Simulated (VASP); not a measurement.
# KCd3 (Fm-3m) in VASP: a series of runs

KCd3 is run at these levels: LDA; tasks: single point, relaxation of cell and atoms.

Program: VASP 6.6.1. These are calculated values, not measurements. Logs are shortened: lines on timing, memory, paths and dates and some standing lists are left out, and cuts for length are marked.

## (1) The cell of the first run

It takes space group Fm-3m (No. 225, cubic). Conventional cell: a = 6.368 Å, b = 6.368 Å, c = 6.368 Å, α = 90.00°, β = 90.00°, γ = 90.00°. K (site symmetry m-3m) has 14 Cd at 2.76 to 3.18 Å within 3.6 Å. Cd (site symmetry -43m) has 4 K at 2.76 Å and 10 Cd at 2.76 to 3.18 Å within 3.6 Å. Cd (site symmetry m-3m) has 8 Cd at 2.76 Å and 6 K at 3.18 Å within 3.6 Å.

## (2) Single point, LDA

Contents of INCAR:

```
SYSTEM = KCd3
ALGO = Normal
EDIFF = 1E-6
ENCUT = 500
GGA = CA
GGA_COMPAT = .FALSE.
ISIF = 2
ISMEAR = 1
LASPH = .TRUE.
LCHARG = .TRUE.
LELF = .TRUE.
LREAL = .FALSE.
LVHAR = .TRUE.
LWAVE = .FALSE.
NBANDS = 30
NELM = 120
PREC = Accurate
SIGMA = 0.1
```

Contents of KPOINTS:

```
k-points
0
G
  3 3 3
  0 0 0
```

Contents of POSCAR:

```
KCd3
1.0
    0.0000000000      3.1840441574      3.1840441574
    3.1840441574      0.0000000000      3.1840441574
    3.1840441574      3.1840441574      0.0000000000
K Cd
1 3
Direct
    0.0000000000      0.0000000000      0.0000000000
    0.2500000000      0.2500000000      0.2500000000
    0.7500000000      0.7500000000      0.7500000000
    0.5000000000      0.5000000000      0.5000000000
```

Potentials or basis: VASP PAW LDA potentials, release 64 (K_sv, Cd).

Command:

```console
cat potpaw_LDA.64/K_sv/POTCAR potpaw_LDA.64/Cd/POTCAR > POTCAR
mpirun -np 1 vasp_std > vasp.out
```

OUTCAR:

```text
SYSTEM = KCd3
   EDIFF = 1E-6
   ENCUT = 500
   GGA = CA
   ISIF = 2
   ISMEAR = 1
   LASPH = .TRUE.
   LREAL = .FALSE.
   NELM = 120
   PREC = Accurate

 ion  position               nearest neighbor table
   1  0.000  0.000  0.000-   2 2.76   3 2.76   3 2.76   3 2.76   3 2.76   2 2.76   2 2.76   2 2.76
                             4 3.18   4 3.18   4 3.18   4 3.18   4 3.18   4 3.18
   2  0.250  0.250  0.250-   1 2.76   4 2.76   1 2.76   1 2.76   1 2.76   4 2.76   4 2.76   4 2.76
                             3 3.18   3 3.18   3 3.18   3 3.18   3 3.18   3 3.18
   3  0.750  0.750  0.750-   1 2.76   4 2.76   4 2.76   4 2.76   4 2.76   1 2.76   1 2.76   1 2.76
                             2 3.18   2 3.18   2 3.18   2 3.18   2 3.18   2 3.18
   4  0.500  0.500  0.500-   2 2.76   3 2.76   2 2.76   2 2.76   2 2.76   3 2.76   3 2.76   3 2.76
                             1 3.18   1 3.18   1 3.18   1 3.18   1 3.18   1 3.18

  LATTYP: Found a face centered cubic cell.
 ALAT       =     6.3680883148

  Lattice vectors:

 A1 = (   0.0000000000,   3.1840441574,   3.1840441574)
 A2 = (   3.1840441574,   0.0000000000,   3.1840441574)
 A3 = (   3.1840441574,   3.1840441574,   0.0000000000)

Analysis of symmetry for initial positions (statically):
=====================================================================
 Subroutine PRICEL returns:
 Original cell was already a primitive cell.

 Routine SETGRP: Setting up the symmetry group for a
 face centered cubic supercell.

 Subroutine GETGRP returns: Found 48 space group operations
 (whereof 48 operations were pure point group operations)
 out of a pool of 48 trial point group operations.

The static configuration has the point symmetry O_h .

Analysis of symmetry for dynamics (positions and initial velocities):
=====================================================================
 Subroutine PRICEL returns:
 Original cell was already a primitive cell.

 Routine SETGRP: Setting up the symmetry group for a
 face centered cubic supercell.

 Subroutine GETGRP returns: Found 48 space group operations
 (whereof 48 operations were pure point group operations)
 out of a pool of 48 trial point group operations.

The dynamic configuration has the point symmetry O_h .

 Subroutine INISYM returns: Found 48 space group operations
 (whereof 48 operations are pure point group operations),
 and found     1 'primitive' translations

----------------------------------------------------------------------------------------

                                     Primitive cell

  volume of cell :      64.5606

  direct lattice vectors                    reciprocal lattice vectors
     0.000000000  3.184044157  3.184044157    -0.157032998  0.157032998  0.157032998
     3.184044157  0.000000000  3.184044157     0.157032998 -0.157032998  0.157032998
     3.184044157  3.184044157  0.000000000     0.157032998  0.157032998 -0.157032998

  length of vectors
     4.502918431  4.502918431  4.502918431     0.271989131  0.271989131  0.271989131

  position of ions in fractional coordinates (direct lattice)
     0.000000000  0.000000000  0.000000000
     0.250000000  0.250000000  0.250000000
     0.750000000  0.750000000  0.750000000
     0.500000000  0.500000000  0.500000000

  ion indices of the primitive-cell ions
   primitive index   ion index
                 1           1
                 2           2
                 3           3
                 4           4

----------------------------------------------------------------------------------------

 KPOINTS: k-points

Automatic generation of k-mesh.
 Grid dimensions read from file:
 generate k-points for:    3    3    3

 Generating k-lattice:

  Cartesian coordinates                     Fractional coordinates (reciprocal lattice)
    -0.052344333  0.052344333  0.052344333     0.333333333  0.000000000  0.000000000
     0.052344333 -0.052344333  0.052344333     0.000000000  0.333333333  0.000000000
     0.052344333  0.052344333 -0.052344333     0.000000000  0.000000000  0.333333333

  Length of vectors
     0.090663044  0.090663044  0.090663044

  Shift w.r.t. Gamma in fractional coordinates (k-lattice)
     0.000000000  0.000000000  0.000000000

 Subroutine IBZKPT returns following result:
 ===========================================

 Found      4 irreducible k-points:

 Following reciprocal coordinates:
            Coordinates               Weight
  0.000000  0.000000  0.000000      1.000000
  0.333333  0.000000  0.000000      8.000000
  0.333333  0.333333  0.000000      6.000000
 -0.333333  0.333333  0.000000     12.000000
   k-points           NKPTS =      4   k-points in BZ     NKDIM =      4   number of bands    NBANDS=     30
   number of dos      NEDOS =    301   number of ions     NIONS =      4
   total plane-waves  NPLWV =  46656
   dimension x,y,z NGX =    36 NGY =   36 NGZ =   36
   dimension x,y,z NGXF=    72 NGYF=   72 NGZF=   72
   ions per type =               1   3
   NGX,Y,Z   is equivalent  to a cutoff of  13.29, 13.29, 13.29 a.u.
   NGXF,Y,Z  is equivalent  to a cutoff of  26.58, 26.58, 26.58 a.u.
 SYSTEM =  KCd3
   PREC   = accura    normal or accurate (medium, high low for compatibility)
   ISTART =      0    job   : 0-new  1-cont  2-samecut
   ICHARG =      2    charge: 1-file 2-atom 10-const
   ISPIN  =      1    spin polarized calculation?
   LNONCOLLINEAR =      F non collinear calculations
   LSORBIT =      F    spin-orbit coupling
   LASPH  =      T    aspherical Exc in radial PAW
   ENCUT  =  500.0 eV  36.75 Ry    6.06 a.u.   8.21  8.21  8.21*2*pi/ulx,y,z
   NELM   =    120;   NELMIN=  2; NELMDL= -5     # of ELM steps
   EDIFF  = 0.1E-05   stopping-criterion for ELM
   LREAL  =      F    real-space projection
[... 7 lines left out ...]
   TEBEG  =    0.0;   TEEND  =   0.0 temperature during run
   PSTRESS=    0.0 pullay stress
   NELECT =      45.0000    total number of electrons
   NUPDOWN=      -1.0000    fix difference up-down
   EMIN   =  10.00;   EMAX   =-10.00  energy-range for DOS
   EFERMI =   0.00;   METHOD = LEGACY
   ISMEAR =     1;   SIGMA  =   0.10  broadening in eV -4-tet -1-fermi 0-gaus
   EFERMI_NEDOS =   21; number of points for ismear=-14 and -15
   IALGO  =     38    algorithm
   IMIX   =      4    mixing-type and parameters
     AMIX     =   0.40;   BMIX     =  1.00
     AMIX_MAG =   1.60;   BMIX_MAG =  1.00
  volume/ion in A,a.u.               =      16.14       108.92
  Fermi-wavevector in a.u.,A,eV,Ry     =   1.451521  2.742977 28.666286  2.106913
  Thomas-Fermi vector in A             =   2.569008
   LORBIT       =      0    0 simple, 1 ext, 2 COOP (PROOUT), +10 PAW based schemes
   GGA     = CA    functional components
   LHFCALC =     F    Hartree Fock is set to
   AEXX    =    0.0000 exact exchange contribution
   IVDW    =     0    specifies the selected vdW correction
   LEPSILON=     F    determine dielectric tensor
   LRPA    =     F    only Hartree local field effects (RPA)
 non-spin polarized calculation
 Methfessel and Paxton  Order N= 1 SIGMA  =   0.10
  energy-cutoff  :      500.00
  volume of cell :       64.56
 maximum number of plane-waves:      1652
 NGX is ok and might be reduce to    36

 number of electron      45.0000003 magnetization

 Free energy of the ion-electron system (eV)
  ---------------------------------------------------
  ext. energy  EPLUGINS =         0.00000000
  ---------------------------------------------------
  free energy    TOTEN  =        -2.52195333 eV

  energy without entropy =       -2.52170500  energy(sigma->0) =       -2.52187056

 E-fermi :   4.7221     XC(G=0): -12.6247

 val. band max:        4.6525469336   @ k =  -0.3333   0.3333   0.0000
 cond. band min:       5.0870503919   @ k =   0.3333   0.0000   0.0000
 fundamental gap:      0.4345034583
 Fermi energy:         4.7221089615

 k-point     1 :       0.0000    0.0000    0.0000
  band No.  band energies     occupation
      1     -25.3412      2.00000
      2      -9.6881      2.00000
      3      -9.6881      2.00000
      4      -9.6881      2.00000
      5      -5.8425      2.00000
      6      -5.8425      2.00000
[... 22 lines left out ...]
     29      10.5134      0.00000
     30      11.0330      0.00000

 k-point     2 :       0.3333    0.0000    0.0000
  band No.  band energies     occupation
      1     -25.3260      2.00000
      2      -9.8529      2.00000
      3      -9.6934      2.00000
      4      -9.6934      2.00000
      5      -5.4736      2.00000
      6      -5.4685      2.00000
[... 22 lines left out ...]
     29      11.7745      0.00000
     30      12.9822      0.00000

 k-point     3 :       0.3333    0.3333    0.0000
  band No.  band energies     occupation
      1     -25.3220      2.00000
      2      -9.9058      2.00000
      3      -9.6325      2.00000
      4      -9.6325      2.00000
      5      -5.5371      2.00000
      6      -5.4649      2.00000
[... 22 lines left out ...]
     29      12.5187      0.00000
     30      13.2598      0.00000

 k-point     4 :      -0.3333    0.3333    0.0000
  band No.  band energies     occupation
      1     -25.3171      2.00000
      2      -9.7864      2.00000
      3      -9.7606      2.00000
      4      -9.6654      2.00000
      5      -5.5856      2.00000
      6      -5.5395      2.00000
[... 22 lines left out ...]
     29      12.1805      0.00000
     30      13.1845      0.00000

------------------------ aborting loop because EDIFF is reached ----------------------------------------

  FORCE on cell =-STRESS in cart. coord.  units (eV):
  Direction    XX          YY          ZZ          XY          YZ          ZX
  --------------------------------------------------------------------------------------
  -------------------------------------------------------------------------------------
  Total       16.9014301     16.9014301     16.9014301     -0.0000000     -0.0000000     -0.0000000
  in kB      419.4370549    419.4370549    419.4370549     -0.0000000     -0.0000000     -0.0000000
  external PRESSURE =     419.4370549 kB  Pullay stress =       0.0000000 kB

 VOLUME and BASIS-vectors are now :
 -----------------------------------------------------------------------------
  energy-cutoff  :      500.00
  volume of cell :       64.56
      direct lattice vectors                 reciprocal lattice vectors
     0.000000000  3.184044157  3.184044157    -0.157032998  0.157032998  0.157032998
     3.184044157  0.000000000  3.184044157     0.157032998 -0.157032998  0.157032998
     3.184044157  3.184044157  0.000000000     0.157032998  0.157032998 -0.157032998

 POSITION                                       TOTAL-FORCE (eV/Angst)
 -----------------------------------------------------------------------------------
      0.00000      0.00000      0.00000         0.000000     -0.000000     -0.000000
      1.59202      1.59202      1.59202        -0.000000     -0.000000      0.000000
      4.77607      4.77607      4.77607         0.000000      0.000000     -0.000000
      3.18404      3.18404      3.18404         0.000000     -0.000000     -0.000000
 -----------------------------------------------------------------------------------
    total drift:                                0.000000      0.000000      0.000000

  FREE ENERGIE OF THE ION-ELECTRON SYSTEM (eV)
  ---------------------------------------------------
  free  energy   TOTEN  =        -2.5219533308 eV

  energy  without entropy=       -2.5217050043  energy(sigma->0) =       -2.52187056
```

It took 8.5 s on 1 thread of Intel Xeon 8481C, shared host; peak memory 0.17 GiB.

Results:

```yaml
Free_energy: -2.5220 eV
Pressure: 41.9 GPa
Band_gap_on_the_k_mesh: zero (an odd number of electrons rules out a gap without spin polarisation)
```

Caveat: the k points lie up to 0.57 Å⁻¹ apart, too coarse for converged energies and pressures of a metal.

## (3) Relaxation of cell and atoms, LDA, target pressure 10 GPa, at which the enthalpy is minimised

This run uses another cell than the first one, of 29.91 Å³/atom.

Contents of INCAR:

```
  ALGO = Normal
  EDIFF = 1E-7
  EDIFFG = -0.01
  ENCUT = 500
  GGA_COMPAT = False
  IBRION = 2
  ISIF = 3
  ISMEAR = 1
  LASPH = True
  LCHARG = False
  LREAL = False
  LWAVE = False
  NELM = 120
  NELMIN = 4
  NSW = 80
  PREC = Accurate
  PSTRESS = 100.0
  SIGMA = 0.1
```

Contents of KPOINTS:

```
k-points
0
Gamma
  3 3 3
```

Contents of POSCAR:

```
KCd3
1.0
    0.0000000000      3.9107430000      3.9107430000
    3.9107430000      0.0000000000      3.9107430000
    3.9107430000      3.9107430000      0.0000000000
K Cd
1 3
Direct
    0.0000000000      0.0000000000      0.0000000000
    0.2500000000      0.2500000000      0.2500000000
    0.7500000000      0.7500000000      0.7500000000
    0.5000000000      0.5000000000      0.5000000000
```

Potentials or basis: VASP PAW LDA potentials, release 64 (K_sv, Cd).

Command:

```console
cat potpaw_LDA.64/K_sv/POTCAR potpaw_LDA.64/Cd/POTCAR > POTCAR
mpirun -np 1 vasp_std > vasp.out
```

It took 76 s on 1 thread of Intel Xeon 8481C, shared host; peak memory 0.21 GiB.

Results (log left out):

```yaml
Free_energy: -4.8043 eV
Relaxed_volume: 20.07 Å³/atom
Relaxed_cell: a = 4.842 Å, b = 4.842 Å, c = 4.842 Å, α = 60.00°, β = 60.00°, γ = 60.00°
Space_group_after_relaxing_to_0.1_Å: Fm-3m (No. 225)
Energy_change_on_relaxing_the_run_minimises_the_enthalpy: -26.4 meV/atom
Ionic_steps: 4
Pressure_after_relaxing: 10.0 GPa
Band_gap_on_the_k_mesh: zero (an odd number of electrons rules out a gap without spin polarisation)
```

Step by step:
```tsv
step	energy change (eV)	largest force (eV/Å)	pressure (GPa)	volume (Å³)
1	0.0000	0.0000	-2.44	119.62
2	-0.2838	0.0000	6.55	83.75
3	-0.1467	0.0000	9.29	80.96
4	-0.1056	0.0000	10.03	80.28
```

Final structure:
```
K Cd
1.0
     0.00000    3.42394    3.42394
     3.42394    0.00000    3.42394
     3.42394    3.42394    0.00000
K Cd
1 3
Direct
  0.00000 0.00000 0.00000
  0.25000 0.25000 0.25000
  0.75000 0.75000 0.75000
  0.50000 0.50000 0.50000
```

Levels at points of the mesh, in eV from the Fermi level:
| k point | band 19 | band 20 | band 21 | band 22 | band 23 | band 24 | band 25 | band 26 |
| --- | --- | --- | --- | --- | --- | --- | --- | --- |
| (0.00, 0.00, 0.00) | -8.44 | -8.04 | 1.03 | 1.03 | 1.03 | 1.40 | 3.18 | 3.18 |

Caveat: the k points lie up to 0.53 Å⁻¹ apart in the final cell, too coarse for converged energies and pressures of a metal; the cell is relaxed towards a set pressure, so the run minimises the enthalpy, not the energy; the volume moved by over 15 % at a fixed basis, so the end points are rough.

The gap in the log of VASP goes by the Fermi energy; the results here count the filled bands.